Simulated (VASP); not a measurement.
# Ta2W in VASP: single point with PBE

Aim: the single point of Ta2W with PBE.

All numbers are computed with VASP 6.6.1; they aren't measurements. Logs are shortened: lines on timing, memory, paths and dates and some standing lists are left out, and cuts for length are marked.

### 1 The cell of the first run

The cell holds a slab with vacuum, 3 atoms: a = 4.695 Å, b = 4.695 Å, c = 17.916 Å, α = 90.00°, β = 90.00°, γ = 120.00°.

### 2 Single point, PBE

INCAR reads:

```
PREC = Accurate
ENCUT = 400
EDIFF = 1E-6
ISMEAR = -1
SIGMA = 0.08
LREAL = F
LASPH = T
NELM = 120
ALGO = Normal
ISIF = 2
LWAVE = F
LCHARG = F
LDIPOL = T
IDIPOL = 3
DIPOL = 0.5 0.5 0.500
GGA = PE
NBANDS = 25
GGA_COMPAT = F
NELMDL = -8
```

KPOINTS reads:

```
regular mesh
0
Gamma
  9 9 1
```

POSCAR reads:

```
Ta2W
1.0
    4.6945593018      0.0000000000      0.0000000000
   -2.3472796509      4.0656076149      0.0000000000
    0.0000000000      0.0000000000     17.9165000000
Ta W
2 1
Direct
    0.1666666667      0.3333333333      0.4708441903
    0.8333333333      0.6666666667      0.5291555439
    0.5000000000      1.0000000000      0.5000002656
```

Potentials or basis: VASP PAW PBE potentials, release 64 (Ta_pv, W_sv).

Launch:

```bash
$ cat potpaw_PBE.64/Ta_pv/POTCAR potpaw_PBE.64/W_sv/POTCAR > POTCAR
$ mpirun -np 1 vasp_std > vasp.out
```

OUTCAR:

```text
PREC = Accurate
   ENCUT = 400
   EDIFF = 1E-6
   ISMEAR = -1
   LREAL = F
   LASPH = T
   NELM = 120
   ISIF = 2
   GGA = PE
   NELMDL = -8

 ion  position               nearest neighbor table
   1  0.167  0.333  0.471-   3 2.76   3 2.76   3 2.76   2 2.90   2 2.90   2 2.90
   2  0.833  0.667  0.529-   3 2.76   3 2.76   3 2.76   1 2.90   1 2.90   1 2.90
   3  0.500  0.000  0.500-   2 2.76   2 2.76   2 2.76   1 2.76   1 2.76   1 2.76

  LATTYP: Found a hexagonal cell.
 ALAT       =     4.6945593018
 C/A-ratio  =     3.8164391689

  Lattice vectors:

 A1 = (   4.6945593018,   0.0000000000,   0.0000000000)
 A2 = (  -2.3472796509,   4.0656076149,   0.0000000000)
 A3 = (   0.0000000000,   0.0000000000,  17.9165000000)

Analysis of symmetry for initial positions (statically):
=====================================================================
 Subroutine PRICEL returns:
 Original cell was already a primitive cell.

 Routine SETGRP: Setting up the symmetry group for a
 hexagonal supercell.

 Subroutine GETGRP returns: Found 12 space group operations
 (whereof  4 operations were pure point group operations)
 out of a pool of 24 trial point group operations.

The static configuration has the point symmetry C_2h.
 The point group associated with its full space group is D_3d.

Analysis of symmetry for dynamics (positions and initial velocities):
=====================================================================
 Subroutine PRICEL returns:
 Original cell was already a primitive cell.

 Routine SETGRP: Setting up the symmetry group for a
 hexagonal supercell.

 Subroutine GETGRP returns: Found 12 space group operations
 (whereof  4 operations were pure point group operations)
 out of a pool of 24 trial point group operations.

The dynamic configuration has the point symmetry C_2h.
 The point group associated with its full space group is D_3d.

 Subroutine INISYM returns: Found 12 space group operations
 (whereof  4 operations are pure point group operations),
 and found     1 'primitive' translations

----------------------------------------------------------------------------------------

                                     Primitive cell

  volume of cell :     341.9585

  direct lattice vectors                    reciprocal lattice vectors
     4.694559302  0.000000000  0.000000000     0.213012540  0.122982847  0.000000000
    -2.347279651  4.065607615  0.000000000     0.000000000  0.245965694  0.000000000
     0.000000000  0.000000000 17.916500000     0.000000000  0.000000000  0.055814473

  length of vectors
     4.694559302  4.694559302 17.916500000     0.245965694  0.245965694  0.055814473

  position of ions in fractional coordinates (direct lattice)
     0.166666667  0.333333333  0.470844190
     0.833333333  0.666666667  0.529155544
     0.500000000  0.000000000  0.500000266

  ion indices of the primitive-cell ions
   primitive index   ion index
                 1           1
                 2           2
                 3           3

----------------------------------------------------------------------------------------

 KPOINTS: regular mesh

Automatic generation of k-mesh.
 Grid dimensions read from file:
 generate k-points for:    9    9    1

 Generating k-lattice:

  Cartesian coordinates                     Fractional coordinates (reciprocal lattice)
     0.023668060  0.013664761  0.000000000     0.111111111  0.000000000  0.000000000
     0.000000000  0.027329522  0.000000000     0.000000000  0.111111111  0.000000000
     0.000000000  0.000000000  0.055814473     0.000000000  0.000000000  1.000000000

  Length of vectors
     0.027329522  0.027329522  0.055814473

  Shift w.r.t. Gamma in fractional coordinates (k-lattice)
     0.000000000  0.000000000  0.000000000

 Subroutine IBZKPT returns following result:
 ===========================================

 Found     12 irreducible k-points:

 Following reciprocal coordinates:
            Coordinates               Weight
  0.000000  0.000000  0.000000      1.000000
  0.111111  0.000000  0.000000      6.000000
  0.222222  0.000000  0.000000      6.000000
  0.333333  0.000000  0.000000      6.000000
  0.444444  0.000000  0.000000      6.000000
  0.111111  0.111111  0.000000      6.000000
  0.222222  0.111111  0.000000     12.000000
  0.333333  0.111111  0.000000     12.000000
  0.444444  0.111111  0.000000      6.000000
  0.222222  0.222222  0.000000      6.000000
  0.333333  0.222222  0.000000     12.000000
  0.333333  0.333333  0.000000      2.000000
   k-points           NKPTS =     12   k-points in BZ     NKDIM =     12   number of bands    NBANDS=     25
   number of dos      NEDOS =    301   number of ions     NIONS =      3
   total plane-waves  NPLWV = 122880
   dimension x,y,z NGX =    32 NGY =   32 NGZ =  120
   dimension x,y,z NGXF=    64 NGYF=   64 NGZF=  240
   ions per type =               2   1
   NGX,Y,Z   is equivalent  to a cutoff of  11.33, 11.33, 11.13 a.u.
   NGXF,Y,Z  is equivalent  to a cutoff of  22.66, 22.66, 22.27 a.u.
 SYSTEM =  unknown system
   PREC   = accura    normal or accurate (medium, high low for compatibility)
   ISTART =      0    job   : 0-new  1-cont  2-samecut
   ICHARG =      2    charge: 1-file 2-atom 10-const
   ISPIN  =      1    spin polarized calculation?
   LNONCOLLINEAR =      F non collinear calculations
   LSORBIT =      F    spin-orbit coupling
   LASPH  =      T    aspherical Exc in radial PAW
   ENCUT  =  400.0 eV  29.40 Ry    5.42 a.u.   7.66  7.66 29.22*2*pi/ulx,y,z
   NELM   =    120;   NELMIN=  2; NELMDL= -8     # of ELM steps
   EDIFF  = 0.1E-05   stopping-criterion for ELM
   LREAL  =      F    real-space projection
   EDIFFG = 0.1E-04   stopping-criterion for IOM
   NSW    =      0    number of steps for IOM
   IBRION =     -1    ionic relax: 0-MD 1-quasi-New 2-CG
   NFREE  =      0    steps in history (QN), initial steepest desc. (CG)
   ISIF   =      2    stress and relaxation
   ISYM   =      2    0-nonsym 1-usesym 2-fastsym
   POTIM  = 0.5000    time-step for ionic-motion
   TEBEG  =    0.0;   TEEND  =   0.0 temperature during run
   PSTRESS=    0.0 pullay stress
   NELECT =      36.0000    total number of electrons
   NUPDOWN=      -1.0000    fix difference up-down
   EMIN   =  10.00;   EMAX   =-10.00  energy-range for DOS
   EFERMI =   0.00;   METHOD = LEGACY
   ISMEAR =    -1;   SIGMA  =   0.08  broadening in eV -4-tet -1-fermi 0-gaus
   EFERMI_NEDOS =   21; number of points for ismear=-14 and -15
   IALGO  =     38    algorithm
   IMIX   =      4    mixing-type and parameters
     AMIX     =   0.40;   BMIX     =  1.00
     AMIX_MAG =   1.60;   BMIX_MAG =  1.00
  volume/ion in A,a.u.               =     113.99       769.22
  Fermi-wavevector in a.u.,A,eV,Ry     =   0.773009  1.460775  8.130063  0.597543
  Thomas-Fermi vector in A             =   1.874762
   LORBIT       =      0    0 simple, 1 ext, 2 COOP (PROOUT), +10 PAW based schemes
   GGA     = PE    functional components
   LHFCALC =     F    Hartree Fock is set to
   AEXX    =    0.0000 exact exchange contribution
   IVDW    =     0    specifies the selected vdW correction
   LEPSILON=     F    determine dielectric tensor
   LRPA    =     F    only Hartree local field effects (RPA)
 non-spin polarized calculation
  energy-cutoff  :      400.00
  volume of cell :      341.96
 maximum number of plane-waves:      6257
 NGX is ok and might be reduce to    32

 number of electron      35.9999988 magnetization

 dipolmoment           0.000000      0.000000      0.000069 electrons x Angstroem

 Free energy of the ion-electron system (eV)
  ---------------------------------------------------
  ext. energy  EPLUGINS =         0.00000000
  ---------------------------------------------------
  free energy    TOTEN  =       -29.52790075 eV

  energy without entropy =      -29.39949028  energy(sigma->0) =      -29.46369552

 E-fermi :  -2.5295     XC(G=0):  -3.1428

 val. band max:       -2.5570668739   @ k =   0.2222   0.1111   0.0000
 cond. band min:      -2.5077092316   @ k =   0.3333   0.0000   0.0000
 fundamental gap:      0.0493576423
 Fermi energy:        -2.5295070294

 k-point     1 :       0.0000    0.0000    0.0000
  band No.  band energies     occupation
      1     -75.8640      2.00000
      2     -40.1615      2.00000
      3     -40.0966      2.00000
      4     -40.0966      2.00000
      5     -37.1093      2.00000
      6     -37.0686      2.00000
[... 17 lines left out ...]
     24      -0.0264      0.00000
     25      -0.0264      0.00000

 k-point     2 :       0.1111    0.0000    0.0000
  band No.  band energies     occupation
      1     -75.8640      2.00000
      2     -40.1619      2.00000
      3     -40.0992      2.00000
      4     -40.0942      2.00000
      5     -37.1118      2.00000
      6     -37.0838      2.00000
[... 17 lines left out ...]
     24       0.1747      0.00000
     25       0.2024      0.00000

 k-point     3 :       0.2222    0.0000    0.0000
  band No.  band energies     occupation
      1     -75.8641      2.00000
      2     -40.1630      2.00000
      3     -40.1055      2.00000
      4     -40.0872      2.00000
      5     -37.1188      2.00000
      6     -37.1032      2.00000
[... 216 lines left out ...]
 k-point    11 :       0.3333    0.2222    0.0000
  band No.  band energies     occupation
      1     -75.8642      2.00000
      2     -40.1649      2.00000
      3     -40.1045      2.00000
      4     -40.0822      2.00000
      5     -37.1278      2.00000
      6     -37.1187      2.00000
[... 17 lines left out ...]
     24       0.5038      0.00000
     25       0.7522      0.00000

 k-point    12 :       0.3333    0.3333    0.0000
  band No.  band energies     occupation
      1     -75.8642      2.00000
      2     -40.1648      2.00000
      3     -40.0929      2.00000
      4     -40.0929      2.00000
      5     -37.1203      2.00000
      6     -37.1201      2.00000
[... 17 lines left out ...]
     24       0.3427      0.00000
     25       0.3752      0.00000

------------------------ aborting loop because EDIFF is reached ----------------------------------------

 vacuum level on the upper side and lower side of the slab       (xc-potential included)        -0.087        -0.087

  FORCE on cell =-STRESS in cart. coord.  units (eV):
  Direction    XX          YY          ZZ          XY          YZ          ZX
  --------------------------------------------------------------------------------------
  -------------------------------------------------------------------------------------
  Total       -8.3587756     -8.3587756     -0.0013314     -0.0000000      0.0000000      0.0000000
  in kB      -39.1633457    -39.1633457     -0.0062381     -0.0000000      0.0000000      0.0000000
  external PRESSURE =     -26.1109765 kB  Pullay stress =       0.0000000 kB

 VOLUME and BASIS-vectors are now :
 -----------------------------------------------------------------------------
  energy-cutoff  :      400.00
  volume of cell :      341.96
      direct lattice vectors                 reciprocal lattice vectors
     4.694559302  0.000000000  0.000000000     0.213012540  0.122982847  0.000000000
    -2.347279651  4.065607615  0.000000000     0.000000000  0.245965694  0.000000000
     0.000000000  0.000000000 17.916500000     0.000000000  0.000000000  0.055814473

 POSITION                                       TOTAL-FORCE (eV/Angst)
 -----------------------------------------------------------------------------------
      0.00000      1.35520      8.43588         0.000000     -0.000000     -0.031277
      2.34728      2.71041      9.48062        -0.000000      0.000000      0.031277
      2.34728      0.00000      8.95825        -0.000000      0.000000      0.000000
 -----------------------------------------------------------------------------------
    total drift:                               -0.000000     -0.000000      0.009115

  FREE ENERGIE OF THE ION-ELECTRON SYSTEM (eV)
  ---------------------------------------------------
  free  energy   TOTEN  =       -29.5279007515 eV

  energy  without entropy=      -29.3994902806  energy(sigma->0) =      -29.46369552

 vacuum level on the upper side and lower side of the slab         1.802         1.802
```

Run time: 3.6 min. Hardware: 1 thread of Intel Xeon 8481C, shared host; peak memory 0.33 GiB.

What came out:

```
Free energy            : -29.5279 eV
Largest force          : 0.031 eV/Å
Band gap on the k mesh : zero (bands 18 and 19 overlap by 0.39 eV)
```

Forces on the atoms (eV/Å):
```
Ta   0.000  0.000 -0.031
Ta   0.000  0.000  0.031
W    0.000  0.000  0.000
```

Caveat: spin-orbit coupling is left out, which moves the levels of the heavy elements.

The gap in the log of VASP goes by the Fermi energy; the results here count the filled bands.